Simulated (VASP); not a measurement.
# W3C in VASP: further runs

W3C is run at these levels: PBE; tasks: single point.

All numbers are computed with VASP 6.6.1; they aren't measurements. Logs are shortened: lines on timing, memory, paths and dates and some standing lists are left out, and cuts for length are marked.

## 1. The cell of the first run

The cell holds a slab with vacuum, 4 atoms: a = 2.757 Å, b = 2.757 Å, c = 19.856 Å, α = 90.00°, β = 90.00°, γ = 109.47°.

## 2. Single point, PBE

Contents of INCAR:

```
SYSTEM = W3C
PREC = Accurate
ENCUT = 520
EDIFF = 1E-6
ISMEAR = 0
SIGMA = 0.1
LREAL = .FALSE.
LASPH = .TRUE.
NELM = 60
ALGO = Normal
ISIF = 2
LWAVE = .FALSE.
LCHARG = .TRUE.
LDIPOL = .TRUE.
IDIPOL = 3
DIPOL = 0.5 0.5 0.359
GGA = PE
LELF = .TRUE.
LVHAR = .TRUE.
LVACPOTAV = .TRUE.
NBANDS = 31
```

Contents of KPOINTS:

```
regular mesh
0
G
  10 10 1
  0 0 0
```

Contents of POSCAR:

```
W3C
1.0
    2.7571643597      0.0000000000      0.0000000000
   -0.9190547866      2.5994794874      0.0000000000
    0.0000000000      0.0000000000     19.8562161029
W C
3 1
Direct
    0.5000000000      0.5000000000      0.2014482507
    0.0000000000      0.0000000000      0.3111437107
    0.5000000000      0.5000000000      0.4208362792
    0.5000000000      0.8333333333      0.5035555652
```

Potentials or basis: VASP PAW PBE potentials, release 64 (W_sv, C).

Launch:

```bash
> cat potpaw_PBE.64/W_sv/POTCAR potpaw_PBE.64/C/POTCAR > POTCAR
> mpirun -np 1 vasp_std > vasp.out
```

OUTCAR:

```text
SYSTEM = W3C
   PREC = Accurate
   ENCUT = 520
   EDIFF = 1E-6
   ISMEAR = 0
   LREAL = .FALSE.
   LASPH = .TRUE.
   NELM = 60
   ISIF = 2
   GGA = PE

 ion  position               nearest neighbor table
   1  0.500  0.500  0.201-   2 2.70   2 2.70   2 3.13   2 3.13
   2  0.000  0.000  0.311-   3 2.70   3 2.70   1 2.70   1 2.70   3 3.13   3 3.13   1 3.13   1 3.13

   3  0.500  0.500  0.421-   4 1.88   4 2.47   2 2.70   2 2.70   2 3.13   2 3.13
   4  0.500  0.833  0.504-   3 1.88   3 2.47

  LATTYP: Found a base centered orthorhombic cell.
 ALAT       =     3.1836991705
 B/A-ratio  =     1.4142135624
 C/A-ratio  =     6.2368380427

  Lattice vectors:

 A1 = (   2.7571643597,   0.0000000000,   0.0000000000)
 A2 = (  -0.9190547866,   2.5994794874,   0.0000000000)
 A3 = (   0.0000000000,   0.0000000000,  19.8562161029)

Analysis of symmetry for initial positions (statically):
=====================================================================
 Subroutine PRICEL returns:
 Original cell was already a primitive cell.

 Routine SETGRP: Setting up the symmetry group for a
 base centered orthorhombic supercell.

 Subroutine GETGRP returns: Found  1 space group operations
 (whereof  1 operations were pure point group operations)
 out of a pool of  8 trial point group operations.

The static configuration has the point symmetry C_1 .

Analysis of symmetry for dynamics (positions and initial velocities):
=====================================================================
 Subroutine PRICEL returns:
 Original cell was already a primitive cell.

 Routine SETGRP: Setting up the symmetry group for a
 base centered orthorhombic supercell.

 Subroutine GETGRP returns: Found  1 space group operations
 (whereof  1 operations were pure point group operations)
 out of a pool of  8 trial point group operations.

The dynamic configuration has the point symmetry C_1 .

 Subroutine INISYM returns: Found  1 space group operations
 (whereof  1 operations are pure point group operations),
 and found     1 'primitive' translations

----------------------------------------------------------------------------------------

                                     Primitive cell

  volume of cell :     142.3133

  direct lattice vectors                    reciprocal lattice vectors
[... 93 lines left out ...]
   EDIFFG = 0.1E-04   stopping-criterion for IOM
   NSW    =      0    number of steps for IOM
   IBRION =     -1    ionic relax: 0-MD 1-quasi-New 2-CG
   NFREE  =      0    steps in history (QN), initial steepest desc. (CG)
   ISIF   =      2    stress and relaxation
   ISYM   =      2    0-nonsym 1-usesym 2-fastsym
   POTIM  = 0.5000    time-step for ionic-motion
   TEBEG  =    0.0;   TEEND  =   0.0 temperature during run
   PSTRESS=    0.0 pullay stress
   NELECT =      46.0000    total number of electrons
   NUPDOWN=      -1.0000    fix difference up-down
   EMIN   =  10.00;   EMAX   =-10.00  energy-range for DOS
   EFERMI =   0.00;   METHOD = LEGACY
   ISMEAR =     0;   SIGMA  =   0.10  broadening in eV -4-tet -1-fermi 0-gaus
   EFERMI_NEDOS =   21; number of points for ismear=-14 and -15
   IALGO  =     38    algorithm
   IMIX   =      4    mixing-type and parameters
     AMIX     =   0.40;   BMIX     =  1.00
     AMIX_MAG =   1.60;   BMIX_MAG =  1.00
  volume/ion in A,a.u.               =      35.58       240.09
  Fermi-wavevector in a.u.,A,eV,Ry     =   1.123515  2.123136 17.174447  1.262286
  Thomas-Fermi vector in A             =   2.260182
   LORBIT       =      0    0 simple, 1 ext, 2 COOP (PROOUT), +10 PAW based schemes
   GGA     = PE    functional components
   LHFCALC =     F    Hartree Fock is set to
   AEXX    =    0.0000 exact exchange contribution
   IVDW    =     0    specifies the selected vdW correction
   LEPSILON=     F    determine dielectric tensor
   LRPA    =     F    only Hartree local field effects (RPA)
 non-spin polarized calculation
 Gauss-broadening in eV      SIGMA  =   0.10
  energy-cutoff  :      520.00
  volume of cell :      142.31
 maximum number of plane-waves:      3862
 NGX is ok and might be reduce to    24

 dipolmoment           0.000000      0.000000     -0.032301 electrons x Angstroem

 number of electron      45.9999998 magnetization

 dipolmoment           0.000000      0.000000      0.097800 electrons x Angstroem

 Free energy of the ion-electron system (eV)
  ---------------------------------------------------
  ext. energy  EPLUGINS =         0.00000000
  ---------------------------------------------------
  free energy    TOTEN  =       -42.27132526 eV

  energy without entropy =      -42.25803427  energy(sigma->0) =      -42.26467976

 E-fermi :   0.4149     XC(G=0):  -6.1914

 val. band max:        0.3891891707   @ k =   0.2000   0.4000   0.0000
 cond. band min:       0.4163125625   @ k =   0.4000   0.3000   0.0000
 fundamental gap:      0.0271233918
 Fermi energy:         0.4148552420

 k-point     1 :       0.0000    0.0000    0.0000
  band No.  band energies     occupation
      1     -73.6929      2.00000
      2     -73.5522      2.00000
      3     -73.3842      2.00000
      4     -38.4012      2.00000
      5     -37.8457      2.00000
      6     -37.6656      2.00000
[... 805 lines left out ...]
     30       3.6029      0.00000
     31       3.8151      0.00000

 [... further k-points ...]

------------------------ aborting loop because EDIFF is reached ----------------------------------------

  FORCE on cell =-STRESS in cart. coord.  units (eV):
  Direction    XX          YY          ZZ          XY          YZ          ZX
  --------------------------------------------------------------------------------------
  -------------------------------------------------------------------------------------
  Total        0.1070742      0.2089009      2.4199963     -1.5337370      2.1408211     -2.0975837
  in kB        1.2054524      2.3518266     27.2445570    -17.2669618     24.1015748    -23.6148035
  external PRESSURE =      10.2672787 kB  Pullay stress =       0.0000000 kB

 VOLUME and BASIS-vectors are now :
 -----------------------------------------------------------------------------
  energy-cutoff  :      520.00
  volume of cell :      142.31
      direct lattice vectors                 reciprocal lattice vectors
     2.757164360  0.000000000  0.000000000     0.362691472  0.128230800  0.000000000
    -0.919054787  2.599479487  0.000000000     0.000000000  0.384692399  0.000000000
     0.000000000  0.000000000 19.856216103     0.000000000  0.000000000  0.050362063

 POSITION                                       TOTAL-FORCE (eV/Angst)
 -----------------------------------------------------------------------------------
      0.91905      1.29974      4.00000         0.051520      0.095640      0.107495
      0.00000      0.00000      6.17814         0.113429     -0.347578     -1.272998
      0.91905      1.29974      8.35622         0.824902     -0.844139      1.076069
      0.61270      2.16623      9.99871        -0.989851      1.096076      0.089435
 -----------------------------------------------------------------------------------
    total drift:                               -0.000008     -0.000004      0.000330

  FREE ENERGIE OF THE ION-ELECTRON SYSTEM (eV)
  ---------------------------------------------------
  free  energy   TOTEN  =       -42.2713252601 eV

  energy  without entropy=      -42.2580342678  energy(sigma->0) =      -42.26467976

 vacuum level on the upper side and lower side of the slab         7.680         5.211
```

Wall time 9.1 min (1 thread of Intel Xeon 6975P-C (Granite Rapids), shared host); peak memory 0.38 GiB.

What came out:

- Free energy: -42.2713 eV
- Largest force: 1.597 eV/Å
- Band gap on the k mesh: zero (bands 23 and 24 overlap by 1.35 eV)

Forces on the atoms (eV/Å):
```
W    0.052  0.096  0.107
W    0.113 -0.348 -1.273
W    0.825 -0.844  1.076
C   -0.990  1.096  0.089
```

Caveat: spin-orbit coupling is left out, which moves the levels of the heavy elements.

## 3. Single point, PBE

Contents of INCAR:

```
PREC = Accurate
ENCUT = 520
EDIFF = 1E-7
ISMEAR = 0
SIGMA = 0.1
LREAL = False
LASPH = True
NELM = 60
ALGO = Normal
ISIF = 2
LWAVE = False
LCHARG = False
LDIPOL = True
IDIPOL = 3
DIPOL = 0.5 0.5 0.362
GGA = PE
NBANDS = 31
```

Contents of KPOINTS:

```
regular mesh
0
Gamma
  10 10 1
```

Changes to POSCAR since step 2:

```diff
@@ -11,2 +11,2 @@
     0.5000000000      0.5000000000      0.4208362792
-    0.5000000000      0.8333333333      0.5035555652
+    0.5000000000      0.6666666667      0.5149236715
```

Potentials or basis: VASP PAW PBE potentials, release 64 (W_sv, C).

Launch:

```bash
> cat potpaw_PBE.64/W_sv/POTCAR potpaw_PBE.64/C/POTCAR > POTCAR
> mpirun -np 1 vasp_std > vasp.out
```

Wall time 10 min (1 thread of Intel Xeon 6975P-C (Granite Rapids), shared host); peak memory 0.38 GiB.

The run converged. Its results:

```yaml
Free_energy: -41.7137 eV
Largest_force: 1.449 eV/Å
Band_gap_on_the_k_mesh: zero (bands 23 and 24 overlap by 1.59 eV)
```

Forces on the atoms (eV/Å):
```
W   -0.006  0.072  0.276
W    0.105 -0.213 -1.379
W    0.526 -0.884  1.021
C   -0.624  1.025  0.082
```

Levels at points of the mesh, in eV from the Fermi level:
```tsv
k point	band 20	band 21	band 22	band 23	band 24	band 25	band 26	band 27
(0.00, 0.00, 0.00)	-1.39	-1.24	-0.86	-0.65	0.53	1.15	1.65	1.86
(0.50, 0.00, 0.00)	-1.71	-1.66	0.08	0.72	1.58	1.78	2.16	2.81
(0.00, 0.50, 0.00)	-2.02	-1.41	0.05	0.90	1.01	1.75	2.16	2.77
(0.50, 0.50, 0.00)	-1.99	-0.97	-0.28	1.15	1.21	1.52	2.32	3.91
```

Caveat: spin-orbit coupling is left out, which moves the levels of the heavy elements.

The gap in the log of VASP goes by the Fermi energy; the results here count the filled bands.